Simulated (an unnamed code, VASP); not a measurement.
# One calculation of AgCl, two programs

Contents of INCAR:

```
SYSTEM = AgCl
PREC     = Accurate       ! precision mode
ENCUT    = 520            ! plane-wave cutoff, eV
EDIFF    = 1E-6           ! SCF threshold, eV
ISMEAR   = -1             ! smearing method
SIGMA    = 0.03           ! smearing width, eV
LREAL    = .FALSE.        ! projectors in reciprocal space
LASPH    = .TRUE.         ! aspherical terms in the spheres
NELM     = 100            ! most SCF steps
ALGO     = Normal         ! electronic algorithm
ISIF     = 2              ! what is computed and relaxed
LWAVE    = .FALSE.        ! write WAVECAR
LCHARG   = .FALSE.        ! write CHGCAR
GGA      = PE             ! functional
NBANDS   = 26             ! bands
```

File KPOINTS:

```
regular mesh
0
G
  9 9 8
  0 0 0
```

File POSCAR:

```
AgCl
1.0
    1.8955297593     -5.6297167164      0.0000000000
    1.8955297593      5.6297167164      0.0000000000
    0.0000000000      0.0000000000      3.9756753421
Ag Cl
2 2
Direct
    0.3965554000      0.6034446000      0.7500000000
    0.6034446000      0.3965554000      0.2500000000
    0.8654487300      0.1345512700      0.2500000000
    0.1345512700      0.8654487300      0.7500000000
```

Input for the unnamed code:

```yaml
crystal:
  lattice:
    - [1.8955297593, -5.6297167164, 0.0]
    - [1.8955297593, 5.6297167164, 0.0]
    - [0.0, 0.0, 3.9756753421]
  atoms:
    - { symbol: Ag, position: [0.3965554, 0.6034446, 0.75] }
    - { symbol: Ag, position: [0.6034446, 0.3965554, 0.25] }
    - { symbol: Cl, position: [0.86544873, 0.13455127, 0.25] }
    - { symbol: Cl, position: [0.13455127, 0.86544873, 0.75] }
kpoints:
  mp_grid: { grid: [9, 9, 8] }
  band_path:
    path:
      - [0.0, 0.0, 0.0]
      - [-0.5, 0.5, 0.0]
      - [-0.2783418463, 0.7216581537, 0.0]
      - [0.2783418463, 0.2783418463, 0.0]
      - [0.0, 0.0, 0.0]
      - [0.0, 0.0, 0.5]
      - [0.2783418463, 0.2783418463, 0.5]
      - [-0.2783418463, 0.7216581537, 0.5]
      - [-0.5, 0.5, 0.5]
    npoints: 5
scf:
  occupations: { method: fermi_dirac, width: 0.03 }
hamiltonian:
  xc: pbe
  pseudopotentials: { kind: all_electron, lapw: { basis_error: 0.001 } }
output:
  forces: true
  stress: true
  eigenvalues: true
```

Change from the starting cell: volume scaled by 1.04.

Alike in both runs: task single point; functional PBE; k mesh 9 × 9 × 8; occupations fermi-dirac, width 0.03 eV; no spin polarisation.

|  | VASP | unnamed code |
| --- | --- | --- |
| version | VASP 6.6.1 | unnamed code |
| potentials or method | VASP PAW PBE potentials, release 64 (Ag, Cl), cutoff 520 eV | all-electron LAPW, scalar-relativistic |

```tsv
	VASP	unnamed code	unnamed code less VASP
pressure (GPa)	-0.4	-0.3	+0.13
traceless stress, the component that is largest in VASP (GPa)	0.56	0.52	-0.038
rms of the force components (eV/Å)	0.018	0.017	-0.0011
```

Atom by atom the forces differ by 0.002 eV/Å (rms over components). The unnamed code ran all-electron here, and VASP with PAW potentials.

Cost of the runs:

- unnamed code: 75 s of wall time on 1 thread of an Intel Xeon Platinum 8488C (Sapphire Rapids), started by `dft run input.yaml --threads 1 --pin off --max-ram 6144MiB --backend cpu --events-out ev --progress --plain --runs-dir out`.

Each run was timed once on a shared host, so it is rough. A run may also have computed things that aren't shown. The unnamed code was a development build. These times show the scale of the cost.
